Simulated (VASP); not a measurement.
A run of VASP 6.6.1 is set up as follows.

File INCAR:

```
PREC = Accurate
ENCUT = 600
EDIFF = 1E-6
ISMEAR = 0
SIGMA = 0.05
LREAL = False
LASPH = True
NELM = 120
ALGO = Normal
ISIF = 2
LWAVE = False
LCHARG = True
GGA = B5
ALDAX = 1.0
AGGAX = 1.0
AGGAC = 1.0
ALDAC = 0.0
LELF = True
LVHAR = True
NBANDS = 14
GGA_COMPAT = False
```

Contents of KPOINTS:

```
Automatic mesh
0
Gamma
  8 8 8
```

POSCAR

```
HfC
1.0
    0.0000000000      2.3632354339      2.3632354339
    2.3632354339      0.0000000000      2.3632354339
    2.3632354339      2.3632354339      0.0000000000
Hf C
1 1
Direct
    0.5000000000      0.5000000000      0.5000000000
    0.0000000000      0.0000000000      0.0000000000
```

Potentials or basis: VASP PAW PBE potentials, release 64 (Hf_pv, C).

The run is started by

```console
$ cat potpaw_PBE.64/Hf_pv/POTCAR potpaw_PBE.64/C/POTCAR > POTCAR
$ mpirun -np 1 vasp_std > vasp.out
```

Problem. Estimate the pressure.

Solution. -3.8 GPa.

Problem. Predict the band gap on the k mesh.

Solution. Zero (bands 7 and 8 overlap by 1.28 eV).

Caveat: the cell stands under tension; the PAW data sets were made with another functional, which shifts forces and pressure a little; spin-orbit coupling is left out, which moves the levels of the heavy elements.

Cost: the BLYP single point behind this (2 atoms in its input) needed 29 s of wall time on one MPI rank of Intel Xeon 8481C. The host was shared with other jobs, which can slow a run.
